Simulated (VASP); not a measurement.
# HfH5 (P6/mmm) in VASP: further runs

The runs below take HfH5 through single point, relaxation of cell and atoms, with PBE.

Everything below comes from runs of VASP 6.6.1. Logs are shortened: lines on timing, memory, paths and dates and some standing lists are left out, and cuts for length are marked.

## 1. The cell of the first run

It takes space group P6/mmm (No. 191, hexagonal). The conventional cell has a = 3.870 Å, b = 3.870 Å, c = 2.946 Å, α = 90.00°, β = 90.00°, γ = 120.00°. Hf (site symmetry 6/mmm) has 24 H at 2.43 to 2.68 Å and 2 Hf at 2.95 Å within 3.2 Å. Within 1.5 Å of H (site symmetry mmm) lie 2 H at 1.12 Å. H (site symmetry -6m2) has 3 H at 1.12 Å within 1.5 Å.

The cell was generated, and may not be a known phase.

## 2. Single point, PBE

The input, INCAR:

```
PREC = Accurate
ENCUT = 520
EDIFF = 1E-6
ISMEAR = 0
SIGMA = 0.1
LREAL = F
LASPH = T
NELM = 60
ALGO = Normal
ISIF = 2
LWAVE = F
LCHARG = F
GGA = PE
NBANDS = 16
```

The input, KPOINTS:

```
regular mesh
0
Gamma
  12 12 12
```

The input, POSCAR:

```
HfH5
1.0
    3.8698709013      0.0000000000      0.0000000000
   -1.9349354507      3.3514065099      0.0000000000
    0.0000000000      0.0000000000      2.9459493923
Hf H
1 5
Direct
    0.0000000000      0.0000000000      0.5000000000
    0.5000000000      0.0000000000      0.0000000000
    0.0000000000      0.5000000000      0.0000000000
    0.5000000000      0.5000000000      0.0000000000
    0.3333333333      0.6666666667      0.0000000000
    0.6666666667      0.3333333333      0.0000000000
```

Potentials or basis: VASP PAW PBE potentials, release 64 (Hf_pv, H).

Run with:

```console
> cat potpaw_PBE.64/Hf_pv/POTCAR potpaw_PBE.64/H/POTCAR > POTCAR
> mpirun -np 1 vasp_std > vasp.out
```

OUTCAR:

```text
PREC = Accurate
   ENCUT = 520
   EDIFF = 1E-6
   ISMEAR = 0
   LREAL = F
   LASPH = T
   NELM = 60
   ISIF = 2
   GGA = PE

 ion  position               nearest neighbor table
   1  0.000  0.000  0.500-
   2  0.500  0.000  0.000-
   3  0.000  0.500  0.000-
   4  0.500  0.500  0.000-
   5  0.333  0.667  0.000-
   6  0.667  0.333  0.000-

  LATTYP: Found a hexagonal cell.
 ALAT       =     3.8698709013
 C/A-ratio  =     0.7612526277

  Lattice vectors:

 A1 = (   3.8698709013,   0.0000000000,   0.0000000000)
 A2 = (  -1.9349354507,   3.3514065099,   0.0000000000)
 A3 = (   0.0000000000,   0.0000000000,   2.9459493923)

Analysis of symmetry for initial positions (statically):
=====================================================================
 Subroutine PRICEL returns:
 Original cell was already a primitive cell.

 Routine SETGRP: Setting up the symmetry group for a
 hexagonal supercell.

 Subroutine GETGRP returns: Found 24 space group operations
 (whereof 24 operations were pure point group operations)
 out of a pool of 24 trial point group operations.

The static configuration has the point symmetry D_6h.

Analysis of symmetry for dynamics (positions and initial velocities):
=====================================================================
 Subroutine PRICEL returns:
 Original cell was already a primitive cell.

 Routine SETGRP: Setting up the symmetry group for a
 hexagonal supercell.

 Subroutine GETGRP returns: Found 24 space group operations
 (whereof 24 operations were pure point group operations)
 out of a pool of 24 trial point group operations.

The dynamic configuration has the point symmetry D_6h.

 Subroutine INISYM returns: Found 24 space group operations
 (whereof 24 operations are pure point group operations),
 and found     1 'primitive' translations

----------------------------------------------------------------------------------------

                                     Primitive cell

  volume of cell :      38.2075

  direct lattice vectors                    reciprocal lattice vectors
     3.869870901  0.000000000  0.000000000     0.258406553  0.149191093  0.000000000
    -1.934935451  3.351406510  0.000000000     0.000000000  0.298382186  0.000000000
     0.000000000  0.000000000  2.945949392     0.000000000  0.000000000  0.339449144

  length of vectors
     3.869870901  3.869870901  2.945949392     0.298382186  0.298382186  0.339449144

  position of ions in fractional coordinates (direct lattice)
     0.000000000  0.000000000  0.500000000
     0.500000000  0.000000000  0.000000000
     0.000000000  0.500000000  0.000000000
     0.500000000  0.500000000  0.000000000
     0.333333333  0.666666667  0.000000000
     0.666666667  0.333333333  0.000000000

  ion indices of the primitive-cell ions
   primitive index   ion index
                 1           1
                 2           2
                 3           3
                 4           4
                 5           5
                 6           6

----------------------------------------------------------------------------------------

 KPOINTS: regular mesh

Automatic generation of k-mesh.
 Grid dimensions read from file:
 generate k-points for:   12   12   12

 Generating k-lattice:

  Cartesian coordinates                     Fractional coordinates (reciprocal lattice)
     0.021533879  0.012432591  0.000000000     0.083333333  0.000000000  0.000000000
     0.000000000  0.024865182  0.000000000     0.000000000  0.083333333  0.000000000
     0.000000000  0.000000000  0.028287429     0.000000000  0.000000000  0.083333333

  Length of vectors
     0.024865182  0.024865182  0.028287429

  Shift w.r.t. Gamma in fractional coordinates (k-lattice)
     0.000000000  0.000000000  0.000000000

 Subroutine IBZKPT returns following result:
 ===========================================

 Found    133 irreducible k-points:

 Following reciprocal coordinates:
            Coordinates               Weight
  0.000000  0.000000  0.000000      1.000000
  0.083333 -0.000000  0.000000      6.000000
  0.166667  0.000000  0.000000      6.000000
  0.250000  0.000000  0.000000      6.000000
  0.333333  0.000000  0.000000      6.000000
  0.416667  0.000000  0.000000      6.000000
[... 16 lines left out ...]
  0.250000  0.000000  0.083333     12.000000
  0.333333  0.000000  0.083333     12.000000
 [... further k-points ...]
   k-points           NKPTS =    133   k-points in BZ     NKDIM =    133   number of bands    NBANDS=     16
   number of dos      NEDOS =    301   number of ions     NIONS =      6
   total plane-waves  NPLWV =  21600
   dimension x,y,z NGX =    30 NGY =   30 NGZ =   24
   dimension x,y,z NGXF=    60 NGYF=   60 NGZF=   48
   ions per type =               1   5
   NGX,Y,Z   is equivalent  to a cutoff of  12.89, 12.89, 13.54 a.u.
   NGXF,Y,Z  is equivalent  to a cutoff of  25.78, 25.78, 27.09 a.u.
 SYSTEM =  unknown system
   PREC   = accura    normal or accurate (medium, high low for compatibility)
   ISTART =      0    job   : 0-new  1-cont  2-samecut
   ICHARG =      2    charge: 1-file 2-atom 10-const
   ISPIN  =      1    spin polarized calculation?
   LNONCOLLINEAR =      F non collinear calculations
   LSORBIT =      F    spin-orbit coupling
   LASPH  =      T    aspherical Exc in radial PAW
   ENCUT  =  520.0 eV  38.22 Ry    6.18 a.u.   7.20  7.20  5.48*2*pi/ulx,y,z
   NELM   =     60;   NELMIN=  2; NELMDL= -5     # of ELM steps
   EDIFF  = 0.1E-05   stopping-criterion for ELM
   LREAL  =      F    real-space projection
   EDIFFG = 0.1E-04   stopping-criterion for IOM
   NSW    =      0    number of steps for IOM
   IBRION =     -1    ionic relax: 0-MD 1-quasi-New 2-CG
   NFREE  =      0    steps in history (QN), initial steepest desc. (CG)
   ISIF   =      2    stress and relaxation
   ISYM   =      2    0-nonsym 1-usesym 2-fastsym
   POTIM  = 0.5000    time-step for ionic-motion
   TEBEG  =    0.0;   TEEND  =   0.0 temperature during run
   PSTRESS=    0.0 pullay stress
   NELECT =      15.0000    total number of electrons
   NUPDOWN=      -1.0000    fix difference up-down
   EMIN   =  10.00;   EMAX   =-10.00  energy-range for DOS
   EFERMI =   0.00;   METHOD = LEGACY
   ISMEAR =     0;   SIGMA  =   0.10  broadening in eV -4-tet -1-fermi 0-gaus
   EFERMI_NEDOS =   21; number of points for ismear=-14 and -15
   IALGO  =     38    algorithm
   IMIX   =      4    mixing-type and parameters
     AMIX     =   0.40;   BMIX     =  1.00
     AMIX_MAG =   1.60;   BMIX_MAG =  1.00
  volume/ion in A,a.u.               =       6.37        42.97
  Fermi-wavevector in a.u.,A,eV,Ry     =   1.198733  2.265276 19.551024  1.436960
  Thomas-Fermi vector in A             =   2.334614
   LORBIT       =      0    0 simple, 1 ext, 2 COOP (PROOUT), +10 PAW based schemes
   GGA     = PE    functional components
   LHFCALC =     F    Hartree Fock is set to
   AEXX    =    0.0000 exact exchange contribution
   IVDW    =     0    specifies the selected vdW correction
   LEPSILON=     F    determine dielectric tensor
   LRPA    =     F    only Hartree local field effects (RPA)
 non-spin polarized calculation
 Gauss-broadening in eV      SIGMA  =   0.10
  energy-cutoff  :      520.00
  volume of cell :       38.21
 maximum number of plane-waves:      1065
 NGX is ok and might be reduce to    30

 number of electron      15.0000003 magnetization

 Free energy of the ion-electron system (eV)
  ---------------------------------------------------
  ext. energy  EPLUGINS =         0.00000000
  ---------------------------------------------------
  free energy    TOTEN  =       -22.69716615 eV

  energy without entropy =      -22.68950486  energy(sigma->0) =      -22.69333550

 E-fermi :   4.5989     XC(G=0): -10.8936

 val. band max:        4.5859139189   @ k =   0.2500   0.0833   0.5000
 cond. band min:       4.5998519754   @ k =   0.3333   0.2500   0.3333
 fundamental gap:      0.0139380566
 Fermi energy:         4.5989392737

 k-point     1 :       0.0000    0.0000    0.0000
  band No.  band energies     occupation
      1     -27.0786      2.00000
      2     -27.0786      2.00000
      3     -26.4317      2.00000
      4      -9.4731      2.00000
      5       0.4707      2.00000
      6       0.4707      2.00000
[... 8 lines left out ...]
     15      10.5140      0.00000
     16      12.8899      0.00000

 k-point     2 :       0.0833   -0.0000    0.0000
  band No.  band energies     occupation
      1     -27.0853      2.00000
      2     -27.0802      2.00000
      3     -26.4312      2.00000
      4      -9.3752      2.00000
      5      -0.6802      2.00000
      6       0.5270      2.00000
[... 8 lines left out ...]
     15      11.5335      0.00000
     16      13.1649      0.00000

 k-point     3 :       0.1667    0.0000    0.0000
  band No.  band energies     occupation
      1     -27.1035      2.00000
      2     -27.0845      2.00000
      3     -26.4300      2.00000
      4      -9.0870      2.00000
      5      -1.9532      2.00000
      6       0.6861      2.00000
[... 8 lines left out ...]
     15      12.9098      0.00000
     16      13.8805      0.00000

 k-point     4 :       0.2500    0.0000    0.0000
  band No.  band energies     occupation
      1     -27.1281      2.00000
      2     -27.0904      2.00000
      3     -26.4282      2.00000
      4      -8.6243      2.00000
      5      -3.1247      2.00000
      6       0.9185      2.00000
[... 8 lines left out ...]
     15      13.8093      0.00000
     16      14.8311      0.00000
[... 324 lines left out ...]
 k-point    22 :       0.1667    0.0000    0.0833
  band No.  band energies     occupation
      1     -27.0970      2.00000
      2     -27.0784      2.00000
      3     -26.4890      2.00000
      4      -8.9968      2.00000
      5      -1.8801      2.00000
      6       0.7599      2.00000
[... 8 lines left out ...]
     15      12.6902      0.00000
     16      15.1467      0.00000

 k-point    23 :       0.2500    0.0000    0.0833
  band No.  band energies     occupation
      1     -27.1213      2.00000
      2     -27.0842      2.00000
      3     -26.4868      2.00000
      4      -8.5460      2.00000
      5      -3.0581      2.00000
      6       0.9618      2.00000
[... 8 lines left out ...]
     15      13.7144      0.00000
     16      15.9283      0.00000

 k-point    24 :       0.3333    0.0000    0.0833
  band No.  band energies     occupation
      1     -27.1453      2.00000
      2     -27.0901      2.00000
      3     -26.4846      2.00000
      4      -7.9546      2.00000
      5      -4.1336      2.00000
      6       1.1747      2.00000
[... 8 lines left out ...]
     15      14.7854      0.00000
     16      16.3139      0.00000

 [... further k-points ...]

------------------------ aborting loop because EDIFF is reached ----------------------------------------

  FORCE on cell =-STRESS in cart. coord.  units (eV):
  Direction    XX          YY          ZZ          XY          YZ          ZX
  --------------------------------------------------------------------------------------
  -------------------------------------------------------------------------------------
  Total       -0.1902434     -0.1902434     -0.2481641      0.0000000     -0.0000000      0.0000000
  in kB       -7.9775837     -7.9775837    -10.4064020      0.0000000     -0.0000000      0.0000000
  external PRESSURE =      -8.7871898 kB  Pullay stress =       0.0000000 kB

 VOLUME and BASIS-vectors are now :
 -----------------------------------------------------------------------------
  energy-cutoff  :      520.00
  volume of cell :       38.21
      direct lattice vectors                 reciprocal lattice vectors
     3.869870901  0.000000000  0.000000000     0.258406553  0.149191093  0.000000000
    -1.934935451  3.351406510  0.000000000     0.000000000  0.298382186  0.000000000
     0.000000000  0.000000000  2.945949392     0.000000000  0.000000000  0.339449144

 POSITION                                       TOTAL-FORCE (eV/Angst)
 -----------------------------------------------------------------------------------
      0.00000      0.00000      1.47297         0.000000      0.000000      0.000000
      1.93494      0.00000      0.00000         0.000000      0.000000      0.000000
     -0.96747      1.67570      0.00000         0.000000      0.000000      0.000000
      0.96747      1.67570      0.00000         0.000000      0.000000      0.000000
     -0.00000      2.23427      0.00000        -0.000000      0.000000      0.000000
      1.93494      1.11714      0.00000         0.000000     -0.000000     -0.000000
 -----------------------------------------------------------------------------------
    total drift:                                0.000000      0.000000      0.000000

  FREE ENERGIE OF THE ION-ELECTRON SYSTEM (eV)
  ---------------------------------------------------
  free  energy   TOTEN  =       -22.6971661454 eV

  energy  without entropy=      -22.6895048626  energy(sigma->0) =      -22.69333550
```

Run time: 54 s. Hardware: 1 thread of Intel Xeon 8481C, shared host; peak memory 0.21 GiB.

Results:

```
Free energy            : -22.6972 eV
Pressure               : -0.9 GPa
Band gap on the k mesh : zero (an odd number of electrons rules out a gap without spin polarisation)
```

Caveat: spin-orbit coupling is left out, which moves the levels of the heavy elements; an odd number of electrons without spin polarisation forces a metal; a magnetic or distorted state may lie lower.

(Continued in part 2 of 2.)

The gap in the log of VASP goes by the Fermi energy; the results here count the filled bands.